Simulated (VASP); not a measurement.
Write the native input for VASP 6.6.1 that does the following.

| Quantity | Value |
| --- | --- |
| Task | single point |
| Functional | PBEsol |
| Potentials or basis | VASP PAW PBE potentials, release 64 (Ga_d) |
| Cutoff | 520 eV |
| k mesh | 6 × 6 × 5 |
| Occupations | fermi-dirac, width 0.05 eV |
| Spin | no spin polarisation |
| Dipole correction | no |
| Further INCAR settings | ALGO = Fast; EDIFF = 1e-07; NBANDS = 34 |

The structure of Ga lies in POSCAR:

```
Ga
1.0
    2.2388850000     -3.7921950000      0.0000000000
    2.2388850000      3.7921950000      0.0000000000
    0.0000000000      0.0000000000      4.5240000000
Ga
4
Direct
    0.3451000000      0.6549000000      0.4190000000
    0.1549000000      0.8451000000      0.9190000000
    0.6549000000      0.3451000000      0.5810000000
    0.8451000000      0.1549000000      0.0810000000
```

One way to write it, as run:

INCAR

```
SYSTEM = Ga
PREC = Accurate ; ENCUT = 520
EDIFF = 1E-7 ; ISMEAR = -1
SIGMA = 0.05 ; LREAL = .False.
LASPH = .True. ; NELM = 60
ALGO = Fast ; ISIF = 2
LWAVE = .False. ; LCHARG = .True.
GGA = PS ; LELF = .True.
LVHAR = .True. ; NBANDS = 34
```

KPOINTS

```
regular mesh
0
Gamma
  6 6 5
  0 0 0
```

Potentials or basis: VASP PAW PBE potentials, release 64 (Ga_d).

Command:

```console
$ cat potpaw_PBE.64/Ga_d/POTCAR > POTCAR
$ mpirun -np 1 vasp_std > vasp.out
```

It gave:

```
Pressure               : -0.4 GPa
Largest force          : 0.141 eV/Å
Band gap on the k mesh : zero (bands 26 and 27 overlap by 0.66 eV)
```

Caveat: the PAW data sets were made with another functional, which shifts forces and pressure a little.

Run time: 68 s on 1 thread of Intel(R) Xeon(R) 6975P-C (Granite Rapids) (shared host), peak memory 0.23 GiB.
